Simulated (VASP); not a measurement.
Write the native input for VASP 6.6.1 that does the following.

| Property | Result |
| --- | --- |
| Task | relaxation of cell and atoms |
| Functional | PBE |
| Potentials or basis | VASP PAW PBE potentials, release 64 (Zn, Cd, Se, S) |
| Cutoff | 600 eV |
| k mesh | 12 × 12 × 4 |
| Occupations | gaussian, width 0.1 eV |
| Spin | no spin polarisation |
| Dipole correction | no |
| Further INCAR settings | ALGO = Normal; EDIFF = 1e-07; IBRION = 2; EDIFFG = -0.01; NSW = 100; ISIF = 3 |

The structure of ZnCd2Se2S lies in POSCAR:

```
ZnCd2Se2S
1.0
    4.0210694614      0.0000000000      0.0000000000
   -2.0105347307      3.4823483039      0.0000000000
    0.0000000000      0.0000000000     10.8989265020
Zn Cd Se S
1 2 2 1
Direct
    0.0000000000      0.0000000000      0.5000000000
    0.0000000000      0.0000000000      0.2154270894
    0.0000000000      0.0000000000      0.7845729106
    0.3333333333      0.6666666667      0.3620146987
    0.6666666667      0.3333333333      0.6379853013
    0.0000000000      0.0000000000      0.0000000000
```

The cell was generated, and may not be a known phase.

The input as run:

INCAR

```
PREC = Accurate
ENCUT = 600
EDIFF = 1E-7
ISMEAR = 0
SIGMA = 0.1
LREAL = False
LASPH = True
NELM = 100
ALGO = Normal
ISIF = 3
LWAVE = False
LCHARG = False
GGA = PE
IBRION = 2
NSW = 100
EDIFFG = -0.01
```

KPOINTS

```
Automatic mesh
0
Gamma
  12 12 4
```

Potentials or basis: VASP PAW PBE potentials, release 64 (Zn, Cd, Se, S).

Launch:

```bash
$ cat potpaw_PBE.64/Zn/POTCAR potpaw_PBE.64/Cd/POTCAR potpaw_PBE.64/Se/POTCAR potpaw_PBE.64/S/POTCAR > POTCAR
$ mpirun -np 1 vasp_std > vasp.out
```

It gave:

```json
{
  "Relaxed volume": "25.47 Å³/atom",
  "Relaxed cell": "a = 4.012 Å, b = 4.012 Å, c = 10.966 Å, α = 90.00°, β = 90.00°, γ = 120.00°",
  "Space group after relaxing (to 0.1 Å)": "P-3m1 (No. 164)",
  "Energy gained by relaxing": "0.4 meV/atom",
  "Ionic steps": "9",
  "Pressure after relaxing": "0.0 GPa",
  "Largest force after relaxing": "0.005 eV/Å",
  "Band gap on the k mesh": "zero (bands 27 and 28 overlap by 0.43 eV)"
}
```

Caveat: semilocal functionals underestimate gaps, and a narrow one can read as zero.

Wall time 21 min on 1 thread of AMD EPYC 9R45 96-Core Processor (Zen 5) (shared host), peak memory 0.6 GiB.
